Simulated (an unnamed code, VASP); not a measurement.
# Two plane-wave programs on BeSnSb2

```
Be Sn Sb
1.0
     4.27623    0.00000    0.00000
    -2.13812    3.70333    0.00000
     0.00000    0.00000    7.16301
Be Sn Sb
1 1 2
Direct
  0.33333 0.66667 0.97590
  0.66667 0.33333 0.52474
  0.33333 0.66667 0.33418
  0.66667 0.33333 0.91518
```

Alike in both runs: task single point; functional r2SCAN; k mesh 12 × 12 × 4; occupations fermi-dirac, width 0.02 eV; no spin polarisation.

|  | VASP | unnamed code |
| --- | --- | --- |
| version | VASP 6.6.1 | unnamed code |
| potentials or method | VASP PAW PBE potentials, release 64 (Be, Sn_d, Sb) | plane waves, PAW |
| plane-wave cutoff (eV) | 520 | 500 |
| valence electrons in the cell | 26 | 46 |

|  | VASP | unnamed code | unnamed code less VASP |
| --- | --- | --- | --- |
| pressure (GPa) | 0.1 | -0.1 | -0.13 |
| traceless stress, the component that is largest in VASP (GPa) | 0.07 | 0.08 | +0.009 |
| rms of the force components (eV/Å) | 0.013 | 0.006 | -0.0065 |

VASP's potentials were made for PBE, not for r2SCAN. Atom by atom the forces differ by 0.009 eV/Å (rms over components). VASP's potentials hold 26 valence electrons a cell and the unnamed code's 46, so a difference there can come from the potentials and not from the codes.

Neither program's run includes spin-orbit coupling.
